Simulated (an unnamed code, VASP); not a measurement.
**Two plane-wave programs on HfGa2As2**

```
CELL_PARAMETERS angstrom
3.79197 0.00000 0.00000
-1.89598 3.28394 0.00000
0.00000 0.00000 8.84389
ATOMIC_POSITIONS crystal
Hf 0.00000 0.00000 0.00000
Ga 0.66667 0.33333 0.36819
Ga 0.33333 0.66667 0.63181
As 0.66667 0.33333 0.81355
As 0.33333 0.66667 0.18645
```

Change from the starting cell: species swapped into the EuZn2As2 type (P-3m1, No. 164).

Alike in both runs: functional PBE; k mesh 12 × 12 × 4; occupations gaussian, width 0.1 eV; no spin polarisation.

The unnamed code relaxed the structure, and its values are those at the end. VASP's run is a single point on that final structure, the one shown.

|  | VASP | unnamed code |
| --- | --- | --- |
| version | VASP 6.6.1 | unnamed code |
| potentials or method | VASP PAW PBE potentials, release 64 (Hf_pv, Ga_d, As) | scalar-relativistic, plane waves, PAW |
| plane-wave cutoff (eV) | 520 | 420 |
| valence electrons in the cell | 46 | 82 |

```tsv
	VASP	unnamed code	unnamed code less VASP
gap on the k mesh at the Fermi level (eV)	none	none	-
pressure (GPa)	0.0	0.0	+0.04
rms of the force components (eV/Å)	0.012	0.001	-0.0116
```

A gap of «none» marks a metal or a gap that the smearing closes. With one functional, cell and mesh, what is left measures potentials, basis and numerics. VASP's potentials hold 46 valence electrons a cell and the unnamed code's 82, so a difference there can come from the potentials and not from the codes.

Neither program's run includes spin-orbit coupling.

Time and hardware:

- unnamed code: 47 s of wall time on 1 thread of an Intel Xeon 6975P-C (Granite Rapids), started by `dft run input.yaml --threads 1 --pin off --max-ram 2560MiB --backend cpu --events-out ev --progress --plain --runs-dir out`.

Each time is that of a single run on a shared host, so it is rough. The unnamed code's time covers its whole relaxation, of 5 steps. The unnamed code was a development build. These times show the scale of the cost.
